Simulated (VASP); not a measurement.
# YN (I4/mmm) in VASP: further runs

The runs below take YN through single point, with PBEsol.

Program: VASP 6.6.1. These are calculated values, not measurements. Logs are shortened: lines on timing, memory, paths and dates and some standing lists are left out, and cuts for length are marked.

## (1) The cell of the first run

Symmetry: I4/mmm, No. 139, tetragonal system. The conventional cell has a = 3.469 Å, b = 3.469 Å, c = 4.834 Å, α = 90.00°, β = 90.00°, γ = 90.00°. Within 3.2 Å of Y (site symmetry 4/mmm) lie 6 N at 2.42 to 2.45 Å. Within 3.2 Å of N (site symmetry 4/mmm) lie 6 Y at 2.42 to 2.45 Å.

## (2) Single point, PBEsol, non-collinear spin, zero start, spin-orbit coupling

File INCAR:

```
SYSTEM = YN
ALGO = Normal ; EDIFF = 1E-6
ENCUT = 600 ; GGA = PS
GGA_COMPAT = .False. ; ISIF = 2
ISMEAR = 0 ; LASPH = .True.
LCHARG = .False. ; LMAXMIX = 4
LORBIT = 11 ; LORBMOM = .True.
LREAL = .False. ; LSORBIT = .True.
LWAVE = .False. ; MAGMOM = 0 0 0 0 0 0
NBANDS = 28 ; NELM = 200
PREC = Accurate ; SIGMA = 0.01
```

File KPOINTS:

```
k-points
0
Gamma
  10 10 10
  0 0 0
```

File POSCAR:

```
YN
1.0
    0.0000000000      2.4526188226      2.4169883819
    2.4526188226      0.0000000000      2.4169883819
    2.4526188226      2.4526188226      0.0000000000
Y N
1 1
Direct
    0.0000000000      0.0000000000      0.0000000000
    0.5000000000      0.5000000000      0.5000000000
```

Potentials or basis: VASP PAW PBE potentials, release 64 (Y_sv, N).

Command:

```
cat potpaw_PBE.64/Y_sv/POTCAR potpaw_PBE.64/N/POTCAR > POTCAR
mpirun -np 1 vasp_ncl > vasp.out
```

OUTCAR:

```text
SYSTEM = YN
   EDIFF = 1E-6
   ENCUT = 600
   GGA = PS
   ISIF = 2
   ISMEAR = 0
   LASPH = .True.
   LORBIT = 11
   LREAL = .False.
   LSORBIT = .True.
   NELM = 200
   PREC = Accurate

 ion  position               nearest neighbor table
   1  0.000  0.000  0.000-   2 2.42   2 2.42   2 2.45   2 2.45   2 2.45   2 2.45
   2  0.500  0.500  0.500-   1 2.42   1 2.42   1 2.45   1 2.45   1 2.45   1 2.45

  LATTYP: Found a body centered tetragonal cell.
 ALAT       =     3.4685268023
 C/A-ratio  =     1.3936685629

  Lattice vectors:

 A1 = (   0.0000000000,  -2.4526188226,  -2.4169883819)
 A2 = (   0.0000000000,   2.4526188226,  -2.4169883819)
 A3 = (   2.4526188226,   0.0000000000,   2.4169883819)

Analysis of symmetry for initial positions (statically):
=====================================================================
 Subroutine PRICEL returns:
 Original cell was already a primitive cell.

 Routine SETGRP: Setting up the symmetry group for a
 body centered tetragonal supercell.

 Subroutine GETGRP returns: Found 16 space group operations
 (whereof 16 operations were pure point group operations)
 out of a pool of 16 trial point group operations.

The static configuration has the point symmetry D_4h.

Analysis of symmetry for dynamics (positions and initial velocities):
=====================================================================
 Subroutine PRICEL returns:
 Original cell was already a primitive cell.

 Routine SETGRP: Setting up the symmetry group for a
 body centered tetragonal supercell.

 Subroutine GETGRP returns: Found 16 space group operations
 (whereof 16 operations were pure point group operations)
 out of a pool of 16 trial point group operations.

The dynamic configuration has the point symmetry D_4h.

Analysis of structural, dynamic, and magnetic symmetry:
=====================================================================
 Subroutine PRICEL returns:
 Original cell was already a primitive cell.

 Routine SETGRP: Setting up the symmetry group for a
 body centered tetragonal supercell.

 Subroutine GETGRP returns: Found 16 space group operations
 (whereof 16 operations were pure point group operations)
 out of a pool of 16 trial point group operations.

The overall configuration has the point symmetry D_4h.

 Subroutine INISYM returns: Found 16 space group operations
 (whereof 16 operations are pure point group operations),
 and found     1 'primitive' translations

----------------------------------------------------------------------------------------

                                     Primitive cell

  volume of cell :      29.0780

  direct lattice vectors                    reciprocal lattice vectors
     0.000000000  2.452618823  2.416988382    -0.203863721  0.203863721  0.206869013
     2.452618823  0.000000000  2.416988382     0.203863721 -0.203863721  0.206869013
     2.452618823  2.452618823  0.000000000     0.203863721  0.203863721 -0.206869013

  length of vectors
     3.443424448  3.443424448  3.468526802     0.354845913  0.354845913  0.354845913

  position of ions in fractional coordinates (direct lattice)
     0.000000000  0.000000000  0.000000000
     0.500000000  0.500000000  0.500000000

  ion indices of the primitive-cell ions
   primitive index   ion index
                 1           1
                 2           2

----------------------------------------------------------------------------------------

 KPOINTS: k-points

Automatic generation of k-mesh.
 Grid dimensions read from file:
 generate k-points for:   10   10   10

 Generating k-lattice:

[... 98 lines left out ...]
 number of electron      16.0000000 magnetization       0.0000000      0.0000000      0.0000000

 number of electron      16.0000002 magnetization       0.0000000     -0.0000000     -0.0000000

 number of electron      16.0000002 magnetization      -0.0000000      0.0000000      0.0000000

 Free energy of the ion-electron system (eV)
  ---------------------------------------------------
  ext. energy  EPLUGINS =         0.00000000
  ---------------------------------------------------
  free energy    TOTEN  =       -19.17279403 eV

  energy without entropy =      -19.17278891  energy(sigma->0) =      -19.17279147

 E-fermi :   4.0967     XC(G=0): -11.4683

 val. band max:        4.0877940042   @ k =   0.0000   0.0000   0.0000
 cond. band min:       4.1055779742   @ k =   0.5000   0.5000   0.0000
 fundamental gap:      0.0177839700
 Fermi energy:         4.0966859887

 k-point     1 :       0.0000    0.0000    0.0000
  band No.  band energies     occupation
      1     -36.6388      1.00000
      2     -36.6388      1.00000
      3     -17.2663      1.00000
      4     -17.2663      1.00000
      5     -15.8357      1.00000
      6     -15.8357      1.00000
[... 733 lines left out ...]
     27      14.6200      0.00000
     28      14.6200      0.00000

 [... further k-points ...]
[... 5 lines left out ...]
  --------------------------------------------------------------------------------------
  -------------------------------------------------------------------------------------
  Total       -0.7114427     -0.7114427     -0.0472705      0.0000000     -0.0000000     -0.0000000
  in kB      -39.1999801    -39.1999801     -2.6045697      0.0000000     -0.0000000     -0.0000000
  external PRESSURE =     -27.0015099 kB  Pullay stress =       0.0000000 kB

 VOLUME and BASIS-vectors are now :
 -----------------------------------------------------------------------------
  energy-cutoff  :      600.00
  volume of cell :       29.08
      direct lattice vectors                 reciprocal lattice vectors
     0.000000000  2.452618823  2.416988382    -0.203863721  0.203863721  0.206869013
     2.452618823  0.000000000  2.416988382     0.203863721 -0.203863721  0.206869013
     2.452618823  2.452618823  0.000000000     0.203863721  0.203863721 -0.206869013

 POSITION                                       TOTAL-FORCE (eV/Angst)
 -----------------------------------------------------------------------------------
      0.00000      0.00000      0.00000        -0.000000      0.000000      0.000000
      2.45262      2.45262      2.41699         0.000000     -0.000000      0.000000
 -----------------------------------------------------------------------------------
    total drift:                                0.000000      0.000000      0.000000

  FREE ENERGIE OF THE ION-ELECTRON SYSTEM (eV)
  ---------------------------------------------------
  free  energy   TOTEN  =       -19.1727940266 eV

  energy  without entropy=      -19.1727889090  energy(sigma->0) =      -19.17279147

 orbital moment (x)

 # of ion     p       d       f       tot
 ------------------------------------------------
  1         0.000  -0.000   0.000  -0.000
  2         0.000   0.000   0.000   0.000
 ------------------------------------------------
            0.000  -0.000   0.000  -0.000

 orbital moment (y)

 # of ion     p       d       f       tot
 ------------------------------------------------
  1         0.000   0.000  -0.000   0.000
  2         0.000   0.000   0.000   0.000
 ------------------------------------------------
            0.000   0.000  -0.000   0.000

 orbital moment (z)

 # of ion     p       d       f       tot
 ------------------------------------------------
  1         0.000   0.000   0.000   0.000
  2         0.000   0.000   0.000   0.000
 ------------------------------------------------
            0.000   0.000   0.000   0.000

 Spin-Orbit-Coupling matrix elements

 Ion:    1  E_soc:     -0.0944195
 l=   1
     0.0000000    -0.0156045    -0.0156212
    -0.0156045     0.0000000    -0.0156045
    -0.0156212    -0.0156045     0.0000000
 l=   2
     0.0000000    -0.0000195     0.0000000    -0.0000195    -0.0001046
    -0.0000195     0.0000000    -0.0000816    -0.0000197    -0.0000266
     0.0000000    -0.0000816     0.0000000    -0.0000816     0.0000000
    -0.0000195    -0.0000197    -0.0000816     0.0000000    -0.0000266
    -0.0001046    -0.0000266     0.0000000    -0.0000266     0.0000000
 l=   3
     0.0000000     0.0000000     0.0000000     0.0000000     0.0000000     0.0000000     0.0000000
     0.0000000     0.0000000     0.0000000     0.0000000     0.0000000     0.0000000     0.0000000
     0.0000000     0.0000000     0.0000000     0.0000000     0.0000000     0.0000000     0.0000000
     0.0000000     0.0000000     0.0000000     0.0000000     0.0000000     0.0000000     0.0000000
     0.0000000     0.0000000     0.0000000     0.0000000     0.0000000     0.0000000     0.0000000
     0.0000000     0.0000000     0.0000000     0.0000000     0.0000000     0.0000000     0.0000000
     0.0000000     0.0000000     0.0000000     0.0000000     0.0000000     0.0000000     0.0000000

 Ion:    2  E_soc:     -0.0001586
 l=   1
     0.0000000    -0.0000268    -0.0000257
    -0.0000268     0.0000000    -0.0000268
    -0.0000257    -0.0000268     0.0000000
 l=   2
     0.0000000     0.0000000     0.0000000     0.0000000     0.0000000
     0.0000000     0.0000000     0.0000000     0.0000000     0.0000000
     0.0000000     0.0000000     0.0000000     0.0000000     0.0000000
     0.0000000     0.0000000     0.0000000     0.0000000     0.0000000
     0.0000000     0.0000000     0.0000000     0.0000000     0.0000000
 l=   3
     0.0000000     0.0000000     0.0000000     0.0000000     0.0000000     0.0000000     0.0000000
     0.0000000     0.0000000     0.0000000     0.0000000     0.0000000     0.0000000     0.0000000
     0.0000000     0.0000000     0.0000000     0.0000000     0.0000000     0.0000000     0.0000000
     0.0000000     0.0000000     0.0000000     0.0000000     0.0000000     0.0000000     0.0000000
     0.0000000     0.0000000     0.0000000     0.0000000     0.0000000     0.0000000     0.0000000
     0.0000000     0.0000000     0.0000000     0.0000000     0.0000000     0.0000000     0.0000000
     0.0000000     0.0000000     0.0000000     0.0000000     0.0000000     0.0000000     0.0000000

 total charge

# of ion       s       p       d       f       tot
--------------------------------------------------
    1        2.197   6.557   1.083   0.095   9.931
    2        1.236   2.390   0.000   0.000   3.626
--------------------------------------------------
tot          3.432   8.947   1.083   0.095  13.557

 magnetization (x)

# of ion       s       p       d       f       tot
--------------------------------------------------
    1       -0.000  -0.000  -0.000   0.000  -0.000
    2        0.000   0.000   0.000   0.000   0.000
--------------------------------------------------
tot         -0.000  -0.000  -0.000   0.000  -0.000

 magnetization (y)

# of ion       s       p       d       f       tot
--------------------------------------------------
    1        0.000   0.000   0.000   0.000   0.000
    2       -0.000   0.000   0.000   0.000  -0.000
--------------------------------------------------
tot          0.000   0.000   0.000   0.000   0.000

 magnetization (z)

# of ion       s       p       d       f       tot
--------------------------------------------------
    1       -0.000   0.000  -0.000  -0.000  -0.000
    2        0.000   0.000   0.000   0.000   0.000
--------------------------------------------------
tot         -0.000   0.000  -0.000  -0.000  -0.000
```

Run time: 2.6 min. Hardware: 1 thread of Oxide Virtual Turin-like, shared host; peak memory 0.32 GiB.

What came out:

| Quantity | Value |
| --- | --- |
| Free energy | -19.1728 eV |
| Pressure | -2.7 GPa |
| Net moment | 0.00 μB per cell |
| Valence electrons inside the program's atomic spheres | Y 9.93; N 3.63 |

Stress tensor (GPa, compression positive):
```
-3.92  0.00  0.00
 0.00 -3.92  0.00
 0.00  0.00 -0.26
```

Moments on the atoms (μB; x, y, z):
```
Y   0.00 0.00 0.00
N   0.00 0.00 0.00
```

Caveat: the PAW data sets were made with another functional, which shifts forces and pressure a little.

## (3) Single point, PBEsol, non-collinear spin, zero start, spin-orbit coupling

File INCAR:

```
  PREC = Accurate
  ENCUT = 600
  EDIFF = 1E-6
  ISMEAR = 0
  SIGMA = 0.01
  LREAL = False
  LASPH = True
  NELM = 200
  ALGO = Normal
  ISIF = 2
  LWAVE = False
  LCHARG = False
  MAGMOM = 0 0 0 0 0 0
  LORBIT = 11
  LSORBIT = True
  GGA_COMPAT = False
  LORBMOM = True
  LMAXMIX = 4
  GGA = PS
  NBANDS = 28
```

File KPOINTS:

```
Automatic mesh
0
Gamma
  10 10 10
```

POSCAR is that of step 2.

Potentials or basis: VASP PAW PBE potentials, release 64 (Y_sv, N).

Command:

```
cat potpaw_PBE.64/Y_sv/POTCAR potpaw_PBE.64/N/POTCAR > POTCAR
mpirun -np 1 vasp_ncl > vasp.out
```

Run time: 3.4 min. Hardware: 1 thread of Oxide Virtual Turin-like, shared host; peak memory 0.32 GiB.

Results (log left out):

```yaml
Free_energy: -19.1728 eV
Pressure: -2.7 GPa
Net_moment: 0.00 μB per cell
Valence_electrons_inside_the_program's_atomic_spheres: Y 9.93; N 3.63
```

Stress tensor (GPa, compression positive):
```
-3.92  0.00  0.00
 0.00 -3.92  0.00
 0.00  0.00 -0.26
```

Moments on the atoms (μB; x, y, z):
```
Y   0.00 0.00 0.00
N   0.00 0.00 0.00
```

Caveat: the PAW data sets were made with another functional, which shifts forces and pressure a little.
